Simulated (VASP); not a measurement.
A run of VASP 6.6.1 is set up as follows.

INCAR

```
PREC = Accurate ; ENCUT = 500
EDIFF = 1E-6 ; ISMEAR = 0
SIGMA = 0.05 ; LREAL = False
LASPH = True ; NELM = 120
ALGO = Normal ; ISIF = 2
LWAVE = False ; LCHARG = False
GGA = PE ; IVDW = 12
NBANDS = 16 ; GGA_COMPAT = False
```

KPOINTS

```
Automatic mesh
0
Gamma
  8 8 6
```

File POSCAR:

```
ScSi2
1.0
    3.9133394349      0.0000000000      0.0000000000
   -1.9566697174      3.3890513642      0.0000000000
    0.0000000000      0.0000000000      3.3851514973
Sc Si
1 2
Direct
    0.0000000000      0.0000000000      0.0000000000
    0.3333333333      0.6666666667      0.5000000000
    0.6666666667      0.3333333333      0.5000000000
```

Potentials or basis: VASP PAW PBE potentials, release 64 (Sc_sv, Si).

Run with:

```sh
$ cat potpaw_PBE.64/Sc_sv/POTCAR potpaw_PBE.64/Si/POTCAR > POTCAR
$ mpirun -np 1 vasp_std > vasp.out
```

Problem. What does it give for the pressure?

Solution. 9.1 GPa.

Problem. Estimate the band gap on the k mesh.

Solution. Zero (an odd number of electrons rules out a gap without spin polarisation).

Stress tensor (GPa, compression positive):
```
9.11 0.00 0.00
0.00 9.11 0.00
0.00 0.00 9.23
```

Caveat: three body term missing; the cell stands under pressure; an odd number of electrons without spin polarisation forces a metal; a magnetic or distorted state may lie lower.

Run time: the PBE+D3(BJ) single point behind this (3 atoms in its input) took 37 s (wall time) on one MPI rank of Intel Xeon 8481C. The host was shared, so the time is rough.
